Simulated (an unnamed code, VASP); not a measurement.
## Al3B2N in VASP and in the unnamed code

File INCAR:

```
ALGO = Normal
EDIFF = 1E-6
EDIFFG = -0.01
ENCUT = 600
GGA = PE
IBRION = 2
ISIF = 3
ISMEAR = 0
LASPH = True
LCHARG = False
LREAL = False
LWAVE = False
NELM = 60
NSW = 100
PREC = Accurate
SIGMA = 0.1
```

Contents of KPOINTS:

```
k-points
0
Gamma
  8 8 12
```

File POSCAR:

```
Al3B2N
1.0
    3.4502733449     -3.5691082023      0.0000000000
    3.4502733449      3.5691082023      0.0000000000
    0.0000000000      0.0000000000      3.0840600163
Al B N
3 2 1
Direct
    0.0000000000      0.0000000000      0.0000000000
    0.5000000000      0.0000000000      0.5000000000
    0.0000000000      0.5000000000      0.5000000000
    0.3100407104      0.6899592896      0.0000000000
    0.6899592896      0.3100407104      0.0000000000
    0.5000000000      0.5000000000      0.0000000000
```

Input for the unnamed code:

```yaml
crystal:
  lattice:
    - [3.4502733449, -3.5691082023, 0.0]
    - [3.4502733449, 3.5691082023, 0.0]
    - [0.0, 0.0, 3.0840600163]
  atoms:
    - { symbol: Al, position: [0.0, 0.0, 0.0] }
    - { symbol: Al, position: [0.5, 0.0, 0.5] }
    - { symbol: Al, position: [0.0, 0.5, 0.5] }
    - { symbol: B, position: [0.3100407104, 0.6899592896, 0.0] }
    - { symbol: B, position: [0.6899592896, 0.3100407104, 0.0] }
    - { symbol: "N", position: [0.5, 0.5, 0.0] }
basis:
  ecutwfc: 420
kpoints:
  mp_grid: { grid: [8, 8, 12] }
hamiltonian:
  xc: pbe
scf:
  occupations: { method: gaussian, width: 0.1 }
output:
  forces: true
  stress: true
  eigenvalues: true
relax:
  adjacent_minimum: "off"
  f_tol: 0.01
  max_steps: 80
  cell: { stress_tol: 0.05 }
```

Change from the starting cell: species swapped into the NaH2Pd3 type (Cmmm, No. 65).

Alike in both runs: task relaxation of cell and atoms; functional PBE; k mesh 8 × 8 × 12; occupations gaussian, width 0.1 eV; no spin polarisation.

|  | VASP | unnamed code |
| --- | --- | --- |
| version | VASP 6.6.1 | unnamed code |
| potentials or method | VASP PAW PBE potentials, release 64 (Al, B, N) | scalar-relativistic, plane waves, PAW |
| plane-wave cutoff (eV) | 600 | 420 |
| valence electrons in the cell | 20 | 20 |

|  | VASP | unnamed code | unnamed code less VASP |
| --- | --- | --- | --- |
| gap on the k mesh at the Fermi level, each at its own relaxed structure (eV) | none | none | - |
| relaxed volume (Å³/atom) | 12.51 | 12.53 | +0.018 |
| relaxed length of the cell vector where the two differ most in proportion (Å) | 5.009 | 5.012 | +0.0025 |

A gap of «none» marks a metal or a gap that the smearing closes.

Run times:

|  | VASP | unnamed code |
| --- | --- | --- |
| wall time | not given | 88 s |
| run on | 1 core | 1 thread |
| processor | AMD EPYC 9R45 (Zen 5) | Arm Neoverse V2 |
| launch command | `mpirun -np 1 vasp_std > vasp.out` | `dft run input.yaml --threads 1 --pin off --max-ram 2560MiB --backend cpu --events-out ev --progress --plain --runs-dir out` |

Each time is that of a single run on a host shared with other jobs, which can slow it. The unnamed code's time covers its whole relaxation, of 9 steps. The unnamed code was a development build. These times show the scale of the cost.
